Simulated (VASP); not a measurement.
# Mg32O32F (a cell with a defect) in VASP: single point with PBEsol

Aim: the single point of Mg32O32F (a cell with a defect) with PBEsol.

All numbers are computed with VASP 6.6.1; they aren't measurements. Logs are shortened: lines on timing, memory, paths and dates and some standing lists are left out, and cuts for length are marked.

## 1. The cell of the first run

The cell holds a defect, 65 atoms: a = 8.429 Å, b = 8.429 Å, c = 8.429 Å, α = 90.00°, β = 90.00°, γ = 90.00°.

## 2. Single point, PBEsol

Contents of INCAR:

```
SYSTEM = Mg32O32F
PREC     = Accurate       ! precision mode
ENCUT    = 520            ! plane-wave cutoff, eV
EDIFF    = 1E-6           ! SCF threshold, eV
ISMEAR   = -1             ! smearing method
SIGMA    = 0.05           ! smearing width, eV
LREAL    = Auto         
LASPH    = .TRUE.         ! aspherical terms in the spheres
NELM     = 120            ! most SCF steps
ALGO     = Normal         ! electronic algorithm
ISIF     = 2              ! what is computed and relaxed
LWAVE    = .FALSE.        ! write WAVECAR
LCHARG   = .FALSE.        ! write CHGCAR
GGA      = PS             ! functional
NBANDS   = 170            ! bands
NELECT   = 262.0        
ISYM     = 0            
GGA_COMPAT= .FALSE.
```

Contents of KPOINTS:

```
Automatic mesh
0
Gamma
  1 1 1
  0.25 0.25 0.25
```

Contents of POSCAR:

```
Mg32O32F
1.0
    8.4288080000      0.0000000000      0.0000000000
    0.0000000000      8.4288080000      0.0000000000
    0.0000000000      0.0000000000      8.4288080000
O Mg F
32 32 1
Direct
    0.2490600000      0.9975340000      0.0022230000
    0.2481910000      0.9961600000      0.5018190000
    0.2501790000      0.4977560000      0.0041630000
    0.2427630000      0.4975660000      0.5074300000
    0.7484640000      0.0000060000      0.0013890000
    0.7475970000      0.9980460000      0.5011270000
    0.7542860000      0.4997950000      0.9950200000
    0.7452350000      0.4979640000      0.4995270000
    0.9978160000      0.2487780000      0.0022160000
    0.9964260000      0.2479240000      0.5018150000
    0.0002730000      0.7481940000      0.0013900000
    0.9983130000      0.7473380000      0.5011330000
    0.4980230000      0.2499090000      0.0041590000
    0.4978100000      0.2424770000      0.5074430000
    0.5000740000      0.7540010000      0.9950480000
    0.4982180000      0.7449920000      0.4995390000
    0.9983700000      0.9981090000      0.2516900000
    0.9982840000      0.9980170000      0.7516430000
    0.9978570000      0.4979390000      0.2517090000
    0.9979390000      0.4980080000      0.7517770000
    0.4982070000      0.9976030000      0.2517110000
    0.4982730000      0.9976610000      0.7517970000
    0.5522880000      0.5521950000      0.1931090000
    0.4981200000      0.4978470000      0.7520560000
    0.2433050000      0.2430350000      0.2511590000
    0.2480270000      0.2477630000      0.7534670000
    0.2508870000      0.7447050000      0.2517880000
    0.2491510000      0.7472000000      0.7518400000
    0.7449560000      0.2506310000      0.2517780000
    0.7474670000      0.2488790000      0.7518270000
    0.7548250000      0.7545720000      0.2510240000
    0.7485090000      0.7482400000      0.7495660000
    0.9984590000      0.9981990000      0.0007050000
    0.9980210000      0.9977690000      0.5026030000
    0.9996680000      0.4986980000      0.9983290000
    0.9972130000      0.4974860000      0.5051250000
    0.4989780000      0.9994090000      0.9983360000
    0.4977530000      0.9969570000      0.5051410000
    0.4956950000      0.4954100000      0.9810260000
    0.4999650000      0.4997210000      0.5236010000
    0.2465270000      0.2462630000      0.0026340000
    0.2466980000      0.2464450000      0.5029130000
    0.2492740000      0.7489860000      0.0008190000
    0.2469660000      0.7470750000      0.5027690000
    0.7492670000      0.2490240000      0.0008050000
    0.7473370000      0.2467220000      0.5027510000
    0.7498780000      0.7496000000      0.0004970000
    0.7496470000      0.7493770000      0.5004250000
    0.2442900000      0.9974040000      0.2520530000
    0.2469230000      0.9975540000      0.7519800000
    0.2283780000      0.4984170000      0.2504800000
    0.2439830000      0.4973630000      0.7525210000
    0.7523290000      0.9992280000      0.2510480000
    0.7496460000      0.9982250000      0.7514980000
    0.7668840000      0.4977390000      0.2528670000
    0.7520650000      0.4988390000      0.7502150000
    0.9976520000      0.2440490000      0.2520480000
    0.9978140000      0.2466670000      0.7519740000
    0.9994920000      0.7520530000      0.2510540000
    0.9984860000      0.7493680000      0.7514980000
    0.4987010000      0.2280510000      0.2504380000
    0.4976340000      0.2437260000      0.7525330000
    0.4979460000      0.7667010000      0.2529550000
    0.4991130000      0.7517840000      0.7502060000
    0.4424610000      0.4420460000      0.3124110000
```

Potentials or basis: VASP PAW PBE potentials, release 64 (O, Mg, F).

On the command line:

```bash
> cat potpaw_PBE.64/O/POTCAR potpaw_PBE.64/Mg/POTCAR potpaw_PBE.64/F/POTCAR > POTCAR
> mpirun -np 1 vasp_std > vasp.out
```

OUTCAR:

```text
SYSTEM = Mg32O32F
   PREC = Accurate
   ENCUT = 520
   EDIFF = 1E-6
   ISMEAR = -1
   LREAL = Auto
   LASPH = .TRUE.
   NELM = 120
   ISIF = 2
   GGA = PS
   NELECT = 262.0
   ISYM = 0

 ion  position               nearest neighbor table
   1  0.249  0.998  0.002-  43 2.09  41 2.10  49 2.11  37 2.11  50 2.11  33 2.11
   2  0.248  0.996  0.502-  44 2.10  38 2.10  49 2.11  50 2.11  34 2.11  42 2.11
   3  0.250  0.498  0.004-  39 2.08  51 2.08  35 2.11  43 2.12  41 2.12  52 2.12
   4  0.243  0.498  0.507-  52 2.07  36 2.07  44 2.10  42 2.12  51 2.17  40 2.17
   5  0.748  0.000  0.001-  45 2.10  37 2.10  53 2.10  54 2.11  33 2.11  47 2.11
   6  0.748  0.998  0.501-  48 2.10  46 2.10  38 2.11  53 2.11  54 2.11  34 2.11
[... 72 lines left out ...]
  56  0.752  0.499  0.750-   7 2.06  20 2.07  32 2.10  30 2.11   8 2.11  24 2.14  40 2.86  39 2.91
                            36 2.92  35 2.95  60 2.96  58 2.97  46 2.98  48 2.98  45 2.98  47 2.99
  57  0.998  0.244  0.252-  25 2.07  17 2.07  10 2.11   9 2.11  29 2.13  19 2.14  55 2.89  51 2.89
                            53 2.92  49 2.94  34 2.96  33 2.96  41 2.97  45 2.98  42 2.98  46 2.99
  58  0.998  0.247  0.752-  18 2.10  10 2.11  26 2.11   9 2.11  30 2.11  20 2.12  54 2.96  52 2.96
                            33 2.96  45 2.96  36 2.97  42 2.97  56 2.97  50 2.97  34 2.97  35 2.97
  59  0.999  0.752  0.251-  31 2.06  17 2.07  11 2.10  12 2.11  27 2.12  19 2.14  51 2.88  55 2.91
                            49 2.92  53 2.95  33 2.96  34 2.96  48 2.98  44 2.98  43 2.98  47 2.98
  60  0.998  0.749  0.751-  18 2.10  11 2.11  32 2.11  12 2.11  28 2.11  20 2.12  50 2.96  56 2.96
                            44 2.96  34 2.96  35 2.97  52 2.97  47 2.97  54 2.97  33 2.97  36 2.97
  61  0.499  0.228  0.250-  65 1.94  21 1.94  13 2.08  29 2.08  25 2.16  14 2.17  23 2.81  37 2.87
                            53 2.88  49 2.89  38 2.90  41 2.98  45 2.99  46 2.99  42 3.01  39 3.20
  62  0.498  0.244  0.753-  14 2.07  22 2.07  26 2.10  30 2.11  13 2.12  24 2.14  39 2.87  40 2.89
                            37 2.92  38 2.95  50 2.96  54 2.97  46 2.98  45 2.98  42 2.98  41 2.99
  63  0.498  0.767  0.253-  23 1.93  21 1.95  16 2.09  27 2.09  31 2.17  15 2.18  38 2.88  49 2.89
                            53 2.90  37 2.91  48 2.98  43 2.99  44 2.99  47 3.01  40 3.20  51 3.21
  64  0.499  0.752  0.750-  15 2.06  22 2.07  32 2.10  28 2.11  16 2.11  24 2.14  40 2.86  39 2.91
                            38 2.92  37 2.95  54 2.96  50 2.97  44 2.98  48 2.98  43 2.98  47 2.99
  65  0.442  0.442  0.312-  23 1.65  40 1.91  61 1.94  51 1.94

IMPORTANT INFORMATION: All symmetrisations will be switched off!
NOSYMM: (Re-)initialisation of all symmetry stuff for point group C_1.

----------------------------------------------------------------------------------------

                                     Primitive cell

  volume of cell :     598.8230

  direct lattice vectors                    reciprocal lattice vectors
     8.428808000  0.000000000  0.000000000     0.118640738  0.000000000  0.000000000
     0.000000000  8.428808000  0.000000000     0.000000000  0.118640738  0.000000000
     0.000000000  0.000000000  8.428808000     0.000000000  0.000000000  0.118640738

  length of vectors
     8.428808000  8.428808000  8.428808000     0.118640738  0.118640738  0.118640738

  position of ions in fractional coordinates (direct lattice)
     0.249060000  0.997534000  0.002223000
     0.248191000  0.996160000  0.501819000
     0.250179000  0.497756000  0.004163000
     0.242763000  0.497566000  0.507430000
     0.748464000  0.000006000  0.001389000
     0.747597000  0.998046000  0.501127000
[... 57 lines left out ...]
     0.499113000  0.751784000  0.750206000
     0.442461000  0.442046000  0.312411000

  ion indices of the primitive-cell ions
   primitive index   ion index
                 1           1
                 2           2
                 3           3
                 4           4
                 5           5
                 6           6
[... 57 lines left out ...]
                64          64
                65          65

----------------------------------------------------------------------------------------

 KPOINTS: Automatic mesh

Automatic generation of k-mesh.
 Grid dimensions read from file:
 generate k-points for:    1    1    1

 Generating k-lattice:

  Cartesian coordinates                     Fractional coordinates (reciprocal lattice)
     0.118640738  0.000000000  0.000000000     1.000000000  0.000000000  0.000000000
     0.000000000  0.118640738  0.000000000     0.000000000  1.000000000  0.000000000
     0.000000000  0.000000000  0.118640738     0.000000000  0.000000000  1.000000000

  Length of vectors
     0.118640738  0.118640738  0.118640738

  Shift w.r.t. Gamma in fractional coordinates (k-lattice)
     0.250000000  0.250000000  0.250000000

 Subroutine IBZKPT returns following result:
 ===========================================

 Found      4 irreducible k-points:

 Following reciprocal coordinates:
            Coordinates               Weight
  0.250000  0.250000  0.250000      2.000000
 -0.250000  0.250000  0.250000      2.000000
 -0.250000 -0.250000  0.250000      2.000000
  0.250000 -0.250000  0.250000      2.000000
   k-points           NKPTS =      4   k-points in BZ     NKDIM =      4   number of bands    NBANDS=    170
   number of dos      NEDOS =    301   number of ions     NIONS =     65
   total plane-waves  NPLWV = 262144
   dimension x,y,z NGX =    64 NGY =   64 NGZ =   64
   dimension x,y,z NGXF=   128 NGYF=  128 NGZF=  128
   ions per type =              32  32   1
   NGX,Y,Z   is equivalent  to a cutoff of  12.62, 12.62, 12.62 a.u.
   NGXF,Y,Z  is equivalent  to a cutoff of  25.25, 25.25, 25.25 a.u.
 SYSTEM =  Mg32O32F
   PREC   = accura    normal or accurate (medium, high low for compatibility)
   ISTART =      0    job   : 0-new  1-cont  2-samecut
   ICHARG =      2    charge: 1-file 2-atom 10-const
   ISPIN  =      1    spin polarized calculation?
   LNONCOLLINEAR =      F non collinear calculations
   LSORBIT =      F    spin-orbit coupling
   LASPH  =      T    aspherical Exc in radial PAW
   ENCUT  =  520.0 eV  38.22 Ry    6.18 a.u.  15.67 15.67 15.67*2*pi/ulx,y,z
   NELM   =    120;   NELMIN=  2; NELMDL= -5     # of ELM steps
   EDIFF  = 0.1E-05   stopping-criterion for ELM
   LREAL  =      T    real-space projection
   EDIFFG = 0.1E-04   stopping-criterion for IOM
   NSW    =      0    number of steps for IOM
   IBRION =     -1    ionic relax: 0-MD 1-quasi-New 2-CG
   NFREE  =      0    steps in history (QN), initial steepest desc. (CG)
   ISIF   =      2    stress and relaxation
   ISYM   =      0    0-nonsym 1-usesym 2-fastsym
   POTIM  = 0.5000    time-step for ionic-motion
   TEBEG  =    0.0;   TEEND  =   0.0 temperature during run
   PSTRESS=    0.0 pullay stress
   NELECT =     262.0000    total number of electrons
   NUPDOWN=      -1.0000    fix difference up-down
   EMIN   =  10.00;   EMAX   =-10.00  energy-range for DOS
   EFERMI =   0.00;   METHOD = LEGACY
   ISMEAR =    -1;   SIGMA  =   0.05  broadening in eV -4-tet -1-fermi 0-gaus
   EFERMI_NEDOS =   21; number of points for ismear=-14 and -15
   IALGO  =     38    algorithm
   IMIX   =      4    mixing-type and parameters
     AMIX     =   0.40;   BMIX     =  1.00
     AMIX_MAG =   1.60;   BMIX_MAG =  1.00
  volume/ion in A,a.u.               =       9.21        62.17
  Fermi-wavevector in a.u.,A,eV,Ry     =   1.242822  2.348594 21.015664  1.544608
  Thomas-Fermi vector in A             =   2.377160
   LORBIT       =      0    0 simple, 1 ext, 2 COOP (PROOUT), +10 PAW based schemes
   GGA     = PS    functional components
   LHFCALC =     F    Hartree Fock is set to
   AEXX    =    0.0000 exact exchange contribution
   IVDW    =     0    specifies the selected vdW correction
   LEPSILON=     F    determine dielectric tensor
   LRPA    =     F    only Hartree local field effects (RPA)
 non-spin polarized calculation
  energy-cutoff  :      520.00
  volume of cell :      598.82
 maximum number of plane-waves:     16125
 NGX is ok and might be reduce to    64

 number of electron     261.9999996 magnetization

 Free energy of the ion-electron system (eV)
  ---------------------------------------------------
  ext. energy  EPLUGINS =         0.00000000
  ---------------------------------------------------
  free energy    TOTEN  =      -403.77119429 eV

  energy without entropy =     -403.77037765  energy(sigma->0) =     -403.77078597

 E-fermi :   3.4573     XC(G=0): -11.3453

 val. band max:        3.0504706468   @ k =  -0.2500  -0.2500   0.2500
 cond. band min:       3.7922186659   @ k =  -0.2500  -0.2500   0.2500
 fundamental gap:      0.7417480191
 Fermi energy:         3.4573126664

 k-point     1 :       0.2500    0.2500    0.2500
  band No.  band energies     occupation
      1     -22.2850      2.00000
      2     -14.8058      2.00000
      3     -13.8579      2.00000
      4     -13.5674      2.00000
      5     -13.5134      2.00000
      6     -13.4083      2.00000
[... 573 lines left out ...]
    142      11.6221      0.00000
    143      11.7393      0.00000
 [bands above 143 left out]

------------------------ aborting loop because EDIFF is reached ----------------------------------------

  FORCE on cell =-STRESS in cart. coord.  units (eV):
  Direction    XX          YY          ZZ          XY          YZ          ZX
  --------------------------------------------------------------------------------------
  -------------------------------------------------------------------------------------
  Total        4.5215228      4.5495598      5.7421524      2.3999685     -1.6639380     -1.6950609
  in kB       12.0975331     12.1725476     15.3633815      6.4212213     -4.4519394     -4.5352102
  external PRESSURE =      13.2111541 kB  Pullay stress =       0.0000000 kB

 VOLUME and BASIS-vectors are now :
 -----------------------------------------------------------------------------
  energy-cutoff  :      520.00
  volume of cell :      598.82
      direct lattice vectors                 reciprocal lattice vectors
     8.428808000  0.000000000  0.000000000     0.118640738  0.000000000  0.000000000
     0.000000000  8.428808000  0.000000000     0.000000000  0.118640738  0.000000000
     0.000000000  0.000000000  8.428808000     0.000000000  0.000000000  0.118640738

 POSITION                                       TOTAL-FORCE (eV/Angst)
 -----------------------------------------------------------------------------------
      2.09928      8.40802      0.01874        -0.008289      0.004167      0.020270
      2.09195      8.39644      4.22974        -0.015593      0.008746     -0.022000
      2.10871      4.19549      0.03509         0.000132     -0.015796      0.021778
      2.04620      4.19389      4.27703         0.005452      0.026356     -0.038402
      6.30866      0.00005      0.01171         0.008434     -0.003667      0.024893
      6.30135      8.41234      4.22390         0.010371     -0.008888     -0.022495
[... 57 lines left out ...]
      4.20693      6.33664      6.32334        -0.001690      0.017031      0.003189
      3.72942      3.72592      2.63325        -0.026483     -0.024546     -0.122791
 -----------------------------------------------------------------------------------
    total drift:                               -0.007450      0.004921     -0.001570

  FREE ENERGIE OF THE ION-ELECTRON SYSTEM (eV)
  ---------------------------------------------------
  free  energy   TOTEN  =      -403.7711942947 eV

  energy  without entropy=     -403.7703776465  energy(sigma->0) =     -403.77078597
```

It took 10 min on 1 thread of Intel Xeon (Emerald Rapids), shared host; peak memory 0.72 GiB.

Results:

* Free energy: -403.7712 eV
* Largest force: 0.128 eV/Å

Forces on the atoms (eV/Å):
```
O   -0.008  0.004  0.020
O   -0.016  0.009 -0.022
O    0.000 -0.016  0.022
O    0.005  0.026 -0.038
O    0.008 -0.004  0.025
O    0.010 -0.009 -0.022
O   -0.013 -0.017  0.055
O    0.000  0.008 -0.020
O    0.003 -0.009  0.020
O    0.010 -0.017 -0.022
O   -0.004  0.009  0.024
O   -0.011  0.009 -0.023
O   -0.013 -0.001  0.023
O    0.028  0.006 -0.038
O   -0.018 -0.011  0.054
O    0.009 -0.002 -0.018
O   -0.002  0.000 -0.005
O    0.001  0.003  0.007
O    0.003 -0.002 -0.005
O   -0.004 -0.004  0.013
O   -0.003  0.001 -0.005
O   -0.004 -0.006  0.014
O    0.019  0.018  0.066
O   -0.001  0.000  0.007
O    0.010  0.008  0.017
O   -0.010 -0.010  0.010
O   -0.008  0.012 -0.007
O   -0.003  0.005  0.012
O    0.012 -0.009 -0.007
O    0.004 -0.001  0.012
O   -0.003 -0.002 -0.026
O    0.002  0.002  0.002
Mg  -0.002 -0.002 -0.031
Mg  -0.003 -0.005  0.028
Mg  -0.001  0.008 -0.029
Mg   0.021  0.005  0.030
Mg   0.007 -0.002 -0.030
Mg   0.004  0.021  0.030
Mg   0.003  0.003 -0.015
Mg  -0.019 -0.020  0.012
Mg   0.009  0.009 -0.036
Mg   0.020  0.019  0.029
Mg   0.006 -0.007 -0.012
Mg   0.000 -0.020  0.013
Mg  -0.007  0.006 -0.012
Mg  -0.020  0.000  0.013
Mg  -0.003 -0.003 -0.029
Mg   0.000  0.000  0.033
Mg   0.036 -0.031  0.007
Mg   0.026 -0.003 -0.005
Mg   0.004  0.022  0.025
Mg  -0.019  0.004 -0.026
Mg  -0.037  0.029  0.004
Mg  -0.024  0.005 -0.009
Mg   0.001 -0.021 -0.005
Mg   0.016 -0.001  0.002
Mg  -0.030  0.036  0.007
Mg  -0.003  0.026 -0.006
Mg   0.029 -0.037  0.004
Mg   0.005 -0.023 -0.009
Mg   0.021  0.003  0.026
Mg   0.003 -0.020 -0.027
Mg  -0.021  0.000 -0.006
Mg  -0.002  0.017  0.003
F   -0.026 -0.025 -0.123
```

Levels at points of the mesh, in eV from the Fermi level:
```
           k point  band 127  band 128  band 129  band 130  band 131  band 132  band 133  band 134  band 135  band 136
(0.25, 0.25, 0.25)     -0.69     -0.69     -0.67     -0.43     -0.42      0.43      5.30      6.83      6.83      6.93
```

Caveat: the cell carries a net charge on a neutralising background, which shifts energy and pressure; the cell is charged against a uniform background, so pressure and absolute levels hang on convention; the PAW data sets were made with another functional, which shifts forces and pressure a little.
